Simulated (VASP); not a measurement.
# MoW2C4 (I4/mmm) in VASP: single point with PBE

Aim: the single point of MoW2C4 with PBE.

Program: VASP 6.6.1. These are calculated values, not measurements. Logs are shortened: lines on timing, memory, paths and dates and some standing lists are left out, and cuts for length are marked.

## 1. The cell of the first run

The structure is tetragonal, space group I4/mmm (No. 139). The conventional cell has a = 4.278 Å, b = 4.278 Å, c = 8.513 Å, α = 90.00°, β = 90.00°, γ = 90.00°. Within 2.8 Å of Mo (site symmetry 4/mmm) lie 6 C at 2.14 to 2.22 Å. Within 2.8 Å of W (site symmetry -4m2) lie 6 C at 2.13 to 2.14 Å. Within 2.8 Å of C (site symmetry 4mm) lie 4 W at 2.14 Å and 1 Mo at 2.22 Å. Within 2.8 Å of C (site symmetry mmm) lie 2 W at 2.13 Å and 2 Mo at 2.14 Å.

The cell was built from a structure type or drawn by symmetry, and may not be a known phase.

## 2. Single point, PBE

INCAR

```
SYSTEM = MoW2C4
PREC = Accurate ; ENCUT = 600
EDIFF = 1E-6 ; ISMEAR = 0
SIGMA = 0.2 ; LREAL = .FALSE.
LASPH = .TRUE. ; NELM = 120
ALGO = Normal ; ISIF = 2
LWAVE = .FALSE. ; LCHARG = .TRUE.
GGA = PE ; LELF = .TRUE.
LVHAR = .TRUE. ; NBANDS = 38
GGA_COMPAT = .FALSE.
```

KPOINTS

```
Automatic mesh
0
G
  5 5 5
  0 0 0
```

POSCAR

```
MoW2C4
1.0
   -2.1391872712      2.1391872712      4.2566601605
    2.1391872712     -2.1391872712      4.2566601605
    2.1391872712      2.1391872712     -4.2566601605
Mo W C
1 2 4
Direct
    0.0000000000      0.0000000000      0.0000000000
    0.2500000000      0.7500000000      0.5000000000
    0.7500000000      0.2500000000      0.5000000000
    0.7391782042      0.7391782042      0.0000000000
    0.2608217958      0.2608217958      0.0000000000
    0.0000000000      0.5000000000      0.5000000000
    0.5000000000      0.0000000000      0.5000000000
```

Potentials or basis: VASP PAW PBE potentials, release 64 (Mo_sv, W_sv, C).

Run with:

```console
> cat potpaw_PBE.64/Mo_sv/POTCAR potpaw_PBE.64/W_sv/POTCAR potpaw_PBE.64/C/POTCAR > POTCAR
> mpirun -np 1 vasp_std > vasp.out
```

OUTCAR:

```text
SYSTEM = MoW2C4
   PREC = Accurate
   ENCUT = 600
   EDIFF = 1E-6
   ISMEAR = 0
   LREAL = .FALSE.
   LASPH = .TRUE.
   NELM = 120
   ISIF = 2
   GGA = PE

 ion  position               nearest neighbor table
   1  0.000  0.000  0.000-   6 2.14   7 2.14   6 2.14   7 2.14   4 2.22   5 2.22   2 3.02   3 3.02
                             2 3.02   3 3.02   3 3.02   3 3.02   2 3.02   2 3.02
   2  0.250  0.750  0.500-   6 2.13   7 2.13   5 2.14   4 2.14   5 2.14   4 2.14   1 3.02   1 3.02
                             1 3.02   1 3.02   3 3.03   3 3.03   3 3.03   3 3.03
   3  0.750  0.250  0.500-   6 2.13   7 2.13   5 2.14   4 2.14   5 2.14   4 2.14   1 3.02   1 3.02
                             1 3.02   1 3.02   2 3.03   2 3.03   2 3.03   2 3.03
   4  0.739  0.739  0.000-   2 2.14   3 2.14   2 2.14   3 2.14   1 2.22
   5  0.261  0.261  0.000-   2 2.14   3 2.14   2 2.14   3 2.14   1 2.22
   6  0.000  0.500  0.500-   2 2.13   3 2.13   1 2.14   1 2.14
   7  0.500  0.000  0.500-   2 2.13   3 2.13   1 2.14   1 2.14

  LATTYP: Found a body centered tetragonal cell.
 ALAT       =     4.2783745424
 C/A-ratio  =     1.9898492375

  Lattice vectors:

 A1 = (  -2.1391872712,   2.1391872712,   4.2566601605)
 A2 = (   2.1391872712,  -2.1391872712,   4.2566601605)
 A3 = (   2.1391872712,   2.1391872712,  -4.2566601605)

Analysis of symmetry for initial positions (statically):
=====================================================================
 Subroutine PRICEL returns:
 Original cell was already a primitive cell.

 Routine SETGRP: Setting up the symmetry group for a
 body centered tetragonal supercell.

 Subroutine GETGRP returns: Found 16 space group operations
 (whereof 16 operations were pure point group operations)
 out of a pool of 16 trial point group operations.

The static configuration has the point symmetry D_4h.

Analysis of symmetry for dynamics (positions and initial velocities):
=====================================================================
 Subroutine PRICEL returns:
 Original cell was already a primitive cell.

 Routine SETGRP: Setting up the symmetry group for a
 body centered tetragonal supercell.

 Subroutine GETGRP returns: Found 16 space group operations
 (whereof 16 operations were pure point group operations)
 out of a pool of 16 trial point group operations.

The dynamic configuration has the point symmetry D_4h.

 Subroutine INISYM returns: Found 16 space group operations
 (whereof 16 operations are pure point group operations),
 and found     1 'primitive' translations

----------------------------------------------------------------------------------------

                                     Primitive cell

  volume of cell :      77.9160

  direct lattice vectors                    reciprocal lattice vectors
    -2.139187271  2.139187271  4.256660161     0.000000000  0.233733627  0.117462983
     2.139187271 -2.139187271  4.256660161     0.233733627  0.000000000  0.117462983
     2.139187271  2.139187271 -4.256660161     0.233733627  0.233733627  0.000000000

  length of vectors
     5.222202609  5.222202609  5.222202609     0.261589298  0.261589298  0.330549265

  position of ions in fractional coordinates (direct lattice)
     0.000000000  0.000000000  0.000000000
     0.250000000  0.750000000  0.500000000
     0.750000000  0.250000000  0.500000000
     0.739178204  0.739178204  0.000000000
     0.260821796  0.260821796  0.000000000
     0.000000000  0.500000000  0.500000000
     0.500000000  0.000000000  0.500000000

  ion indices of the primitive-cell ions
   primitive index   ion index
                 1           1
                 2           2
                 3           3
                 4           4
                 5           5
                 6           6
                 7           7

----------------------------------------------------------------------------------------

 KPOINTS: Automatic mesh

Automatic generation of k-mesh.
 Grid dimensions read from file:
 generate k-points for:    5    5    5

 Generating k-lattice:

  Cartesian coordinates                     Fractional coordinates (reciprocal lattice)
     0.000000000  0.046746725  0.023492597     0.200000000  0.000000000  0.000000000
     0.046746725  0.000000000  0.023492597     0.000000000  0.200000000  0.000000000
     0.046746725  0.046746725  0.000000000     0.000000000  0.000000000  0.200000000

  Length of vectors
     0.052317860  0.052317860  0.066109853

  Shift w.r.t. Gamma in fractional coordinates (k-lattice)
     0.000000000  0.000000000  0.000000000

 Subroutine IBZKPT returns following result:
 ===========================================

 Found     18 irreducible k-points:

 Following reciprocal coordinates:
            Coordinates               Weight
  0.000000  0.000000  0.000000      1.000000
  0.200000 -0.000000  0.000000      8.000000
  0.400000 -0.000000  0.000000      8.000000
  0.200000  0.200000  0.000000      8.000000
  0.400000  0.200000  0.000000     16.000000
 -0.400000  0.200000 -0.000000     16.000000
[... 10 lines left out ...]
 -0.400000  0.400000  0.400000      4.000000
 -0.400000 -0.400000  0.400000      2.000000
   k-points           NKPTS =     18   k-points in BZ     NKDIM =     18   number of bands    NBANDS=     38
   number of dos      NEDOS =    301   number of ions     NIONS =      7
   total plane-waves  NPLWV =  74088
   dimension x,y,z NGX =    42 NGY =   42 NGZ =   42
   dimension x,y,z NGXF=    84 NGYF=   84 NGZF=   84
   ions per type =               1   2   4
   NGX,Y,Z   is equivalent  to a cutoff of  13.37, 13.37, 13.37 a.u.
   NGXF,Y,Z  is equivalent  to a cutoff of  26.74, 26.74, 26.74 a.u.
 SYSTEM =  MoW2C4
   PREC   = accura    normal or accurate (medium, high low for compatibility)
   ISTART =      0    job   : 0-new  1-cont  2-samecut
   ICHARG =      2    charge: 1-file 2-atom 10-const
   ISPIN  =      1    spin polarized calculation?
   LNONCOLLINEAR =      F non collinear calculations
   LSORBIT =      F    spin-orbit coupling
   LASPH  =      T    aspherical Exc in radial PAW
   ENCUT  =  600.0 eV  44.10 Ry    6.64 a.u.  10.43 10.43 10.43*2*pi/ulx,y,z
   NELM   =    120;   NELMIN=  2; NELMDL= -5     # of ELM steps
   EDIFF  = 0.1E-05   stopping-criterion for ELM
   LREAL  =      F    real-space projection
   EDIFFG = 0.1E-04   stopping-criterion for IOM
   NSW    =      0    number of steps for IOM
   IBRION =     -1    ionic relax: 0-MD 1-quasi-New 2-CG
   NFREE  =      0    steps in history (QN), initial steepest desc. (CG)
   ISIF   =      2    stress and relaxation
   ISYM   =      2    0-nonsym 1-usesym 2-fastsym
   POTIM  = 0.5000    time-step for ionic-motion
   TEBEG  =    0.0;   TEEND  =   0.0 temperature during run
   PSTRESS=    0.0 pullay stress
   NELECT =      58.0000    total number of electrons
   NUPDOWN=      -1.0000    fix difference up-down
   EMIN   =  10.00;   EMAX   =-10.00  energy-range for DOS
   EFERMI =   0.00;   METHOD = LEGACY
   ISMEAR =     0;   SIGMA  =   0.20  broadening in eV -4-tet -1-fermi 0-gaus
   EFERMI_NEDOS =   21; number of points for ismear=-14 and -15
   IALGO  =     38    algorithm
   IMIX   =      4    mixing-type and parameters
     AMIX     =   0.40;   BMIX     =  1.00
     AMIX_MAG =   1.60;   BMIX_MAG =  1.00
  volume/ion in A,a.u.               =      11.13        75.11
  Fermi-wavevector in a.u.,A,eV,Ry     =   1.483686  2.803760 29.950829  2.201324
  Thomas-Fermi vector in A             =   2.597317
   LORBIT       =      0    0 simple, 1 ext, 2 COOP (PROOUT), +10 PAW based schemes
   GGA     = PE    functional components
   LHFCALC =     F    Hartree Fock is set to
   AEXX    =    0.0000 exact exchange contribution
   IVDW    =     0    specifies the selected vdW correction
   LEPSILON=     F    determine dielectric tensor
   LRPA    =     F    only Hartree local field effects (RPA)
 non-spin polarized calculation
 Gauss-broadening in eV      SIGMA  =   0.20
  energy-cutoff  :      600.00
  volume of cell :       77.92
 maximum number of plane-waves:      2614
 NGX is ok and might be reduce to    42
   NGX = 21   NGY = 21   NGZ = 21

 number of electron      58.0000001 magnetization

 Free energy of the ion-electron system (eV)
  ---------------------------------------------------
  ext. energy  EPLUGINS =         0.00000000
  ---------------------------------------------------
  free energy    TOTEN  =       -70.50357564 eV

  energy without entropy =      -70.46050605  energy(sigma->0) =      -70.48204084

 E-fermi :   9.6359     XC(G=0): -12.7546

 val. band max:        9.5841568863   @ k =  -0.4000   0.2000  -0.0000
 cond. band min:       9.6365951566   @ k =  -0.4000  -0.4000   0.2000
 fundamental gap:      0.0524382703
 Fermi energy:         9.6359107751

 k-point     1 :       0.0000    0.0000    0.0000
  band No.  band energies     occupation
      1     -65.2258      2.00000
      2     -65.1911      2.00000
      3     -51.9458      2.00000
      4     -29.6882      2.00000
      5     -29.6882      2.00000
      6     -29.4094      2.00000
[... 30 lines left out ...]
     37      11.9865      0.00000
     38      11.9865      0.00000

 k-point     2 :       0.2000   -0.0000    0.0000
  band No.  band energies     occupation
      1     -65.2225      2.00000
      2     -65.1944      2.00000
      3     -51.9458      2.00000
      4     -29.6619      2.00000
      5     -29.6574      2.00000
      6     -29.3995      2.00000
[... 30 lines left out ...]
     37      12.5431      0.00000
     38      13.1146      0.00000

 k-point     3 :       0.4000   -0.0000    0.0000
  band No.  band energies     occupation
      1     -65.2138      2.00000
      2     -65.2031      2.00000
      3     -51.9459      2.00000
      4     -29.5857      2.00000
      5     -29.5758      2.00000
      6     -29.4804      2.00000
[... 30 lines left out ...]
     37      13.3781      0.00000
[... 535 lines left out ...]
 k-point    17 :      -0.4000    0.4000    0.4000
  band No.  band energies     occupation
      1     -65.2225      2.00000
      2     -65.1944      2.00000
      3     -51.9460      2.00000
      4     -29.6637      2.00000
      5     -29.6622      2.00000
      6     -29.3949      2.00000
[... 30 lines left out ...]
     37      13.0942      0.00000
     38      13.1321      0.00000

 k-point    18 :      -0.4000   -0.4000    0.4000
  band No.  band energies     occupation
      1     -65.2258      2.00000
      2     -65.1911      2.00000
      3     -51.9460      2.00000
      4     -29.6933      2.00000
      5     -29.6933      2.00000
      6     -29.4007      2.00000
[... 30 lines left out ...]
     37      12.8949      0.00000
     38      13.3805      0.00000

------------------------ aborting loop because EDIFF is reached ----------------------------------------

  FORCE on cell =-STRESS in cart. coord.  units (eV):
  Direction    XX          YY          ZZ          XY          YZ          ZX
  --------------------------------------------------------------------------------------
  -------------------------------------------------------------------------------------
  Total       -0.1146673     -0.1146673      0.1022854      0.0000000      0.0000000      0.0000000
  in kB       -2.3578910     -2.3578910      2.1032830      0.0000000      0.0000000      0.0000000
  external PRESSURE =      -0.8708330 kB  Pullay stress =       0.0000000 kB

 VOLUME and BASIS-vectors are now :
 -----------------------------------------------------------------------------
  energy-cutoff  :      600.00
  volume of cell :       77.92
      direct lattice vectors                 reciprocal lattice vectors
    -2.139187271  2.139187271  4.256660161     0.000000000  0.233733627  0.117462983
     2.139187271 -2.139187271  4.256660161     0.233733627  0.000000000  0.117462983
     2.139187271  2.139187271 -4.256660161     0.233733627  0.233733627  0.000000000

 POSITION                                       TOTAL-FORCE (eV/Angst)
 -----------------------------------------------------------------------------------
      0.00000      0.00000      0.00000        -0.000000     -0.000000     -0.000000
      2.13919      0.00000      2.12833        -0.000000     -0.000000     -0.000000
      0.00000      2.13919      2.12833        -0.000000     -0.000000     -0.000000
      0.00000      0.00000      6.29286         0.000000      0.000000      0.022989
      0.00000      0.00000      2.22046         0.000000      0.000000     -0.022989
      2.13919      0.00000      0.00000        -0.000000     -0.000000     -0.000000
      0.00000      2.13919      0.00000        -0.000000     -0.000000      0.000000
 -----------------------------------------------------------------------------------
    total drift:                               -0.000000      0.000000     -0.000000

  FREE ENERGIE OF THE ION-ELECTRON SYSTEM (eV)
  ---------------------------------------------------
  free  energy   TOTEN  =       -70.5035756355 eV

  energy  without entropy=      -70.4605060518  energy(sigma->0) =      -70.48204084
```

Wall time 75 s (1 thread of Intel Xeon Platinum 8559C (Emerald Rapids), shared host); peak memory 0.28 GiB.

Results:

```yaml
Free_energy: -70.5036 eV
Pressure: -0.1 GPa
Largest_force: 0.023 eV/Å
Band_gap_on_the_k_mesh: zero (bands 29 and 30 overlap by 2.01 eV)
```

Forces on the atoms (eV/Å):
```
Mo   0.000  0.000  0.000
W    0.000  0.000  0.000
W    0.000  0.000  0.000
C    0.000  0.000  0.023
C    0.000  0.000 -0.023
C    0.000  0.000  0.000
C    0.000  0.000  0.000
```

Stress tensor (GPa, compression positive):
```
-0.24  0.00  0.00
 0.00 -0.24  0.00
 0.00  0.00  0.21
```

Levels at points of the mesh, in eV from the Fermi level:
| k point | band 27 | band 28 | band 29 | band 30 | band 31 | band 32 |
| --- | --- | --- | --- | --- | --- | --- |
| (0.00, 0.00, 0.00) | -0.94 | -0.94 | -0.26 | 0.58 | 0.77 | 0.89 |

Caveat: spin-orbit coupling is left out, which moves the levels of the heavy elements.
